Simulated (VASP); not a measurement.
# CuO: single point with PBE+U

Crystal: CuO.

```xyz
4
Lattice="2.3418 -1.7113 0.0000 2.3418 1.7113 0.0000 -0.8500 0.0000 5.0579" Properties=species:S:1:pos:R:3 pbc="T T T"
Cu    1.1709    0.8556    0.0000
Cu    0.7459   -0.8556    2.5289
O     2.1293   -0.2793    1.2645
O     1.7043    0.2793    3.7934
```

```json
{
  "Program": "VASP 6.6.1",
  "Task": "single point",
  "Functional": "PBE",
  "Potentials or basis": "VASP PAW PBE potentials, release 64 (Cu, O)",
  "Cutoff": "600 eV",
  "k mesh": "8 × 8 × 6",
  "Occupations": "gaussian, width 0.05 eV",
  "Spin": "collinear spin",
  "Starting moments": "[1.0, 1.0, 0.0, 0.0] μB",
  "Hubbard terms": "Cu d U = 4.0 eV",
  "Dipole correction": "no",
  "Further INCAR settings": "ALGO = Normal; EDIFF = 1e-06; NBANDS = 29"
}
```

```
Pressure                                              : 4.7 GPa
Largest force                                         : 0.055 eV/Å
Band gap on the k mesh                                : 0.01 eV (least direct gap 0.09 eV)
Net moment                                            : 2.00 μB per cell
Site moments                                          : Cu +0.66; O +0.30 μB
Valence electrons inside the program's atomic spheres : Cu 9.91; O 5.00
```

Forces in eV/Å, atoms in the order of the input:
```
Cu   0.000  0.000  0.000
Cu   0.000  0.000  0.000
O    0.000  0.055  0.000
O    0.000 -0.055  0.000
```

Stress tensor (GPa, compression positive):
```
3.91 0.00 0.42
0.00 5.20 0.00
0.42 0.00 4.94
```

Levels at points of the mesh, in eV from the valence-band top:
Spin up:
| k point | band 15 | band 16 | band 17 | band 18 | band 19 | band 20 | band 21 | band 22 |
| --- | --- | --- | --- | --- | --- | --- | --- | --- |
| (0.00, 0.00, 0.00) | -2.79 | -2.39 | -0.67 | -0.12 | 1.62 | 6.32 | 8.20 | 13.64 |
| (0.50, 0.00, 0.00) | -2.74 | -2.10 | -1.09 | -0.78 | 5.07 | 6.56 | 7.09 | 11.29 |
| (0.50, 0.50, 0.00) | -3.59 | -2.73 | -1.67 | 0.00 | 3.64 | 7.17 | 8.80 | 10.22 |
| (0.00, 0.00, 0.50) | -2.08 | -2.08 | -0.78 | -0.78 | 3.96 | 3.96 | 11.81 | 11.81 |
| (0.50, 0.00, 0.50) | -3.10 | -2.81 | -1.30 | -0.31 | 5.42 | 6.62 | 8.36 | 8.71 |
| (0.50, 0.50, 0.50) | -2.39 | -2.39 | -1.85 | -1.85 | 5.38 | 5.38 | 9.16 | 9.16 |
Spin down:
| k point | band 12 | band 13 | band 14 | band 15 | band 16 | band 17 | band 18 | band 19 | band 20 | band 21 |
| --- | --- | --- | --- | --- | --- | --- | --- | --- | --- | --- |
| (0.00, 0.00, 0.00) | -2.92 | -2.79 | -2.33 | -2.26 | -1.80 | 1.23 | 1.92 | 2.10 | 6.43 | 8.56 |
| (0.50, 0.00, 0.00) | -3.50 | -3.25 | -2.50 | -2.19 | -1.55 | 1.25 | 1.49 | 5.19 | 6.74 | 7.42 |
| (0.50, 0.50, 0.00) | -3.51 | -3.38 | -3.14 | -2.19 | -1.36 | 0.09 | 2.30 | 3.64 | 7.33 | 8.82 |
| (0.00, 0.00, 0.50) | -3.68 | -3.08 | -3.08 | -1.55 | -1.55 | 1.48 | 1.48 | 4.27 | 4.27 | 11.97 |
| (0.50, 0.00, 0.50) | -3.48 | -3.15 | -2.61 | -2.31 | -2.23 | 0.88 | 1.85 | 5.55 | 6.89 | 8.54 |
| (0.50, 0.50, 0.50) | -3.77 | -2.55 | -2.55 | -1.78 | -1.78 | 0.89 | 0.89 | 5.44 | 5.44 | 9.42 |

Eigenvalues of the final occupation matrices:
| site | spin | trace | eigenvalues |
| --- | --- | --- | --- |
| site 1 d | 1 | 4.91 | 0.96 0.97 0.97 0.98 1.03 |
| site 1 d | 2 | 4.25 | 0.39 0.95 0.97 0.97 0.98 |
| site 2 d | 1 | 4.91 | 0.96 0.97 0.97 0.98 1.03 |
| site 2 d | 2 | 4.25 | 0.39 0.95 0.97 0.97 0.98 |

Wall time 8.7 min on 1 thread of Oxide Virtual Turin-like Processor (shared host), peak memory 0.31 GiB.

Caveat: the cell stands under pressure; the smearing spreads over this small gap; semilocal functionals underestimate gaps, and a narrow one can read as zero. A k mesh can miss the band edges.
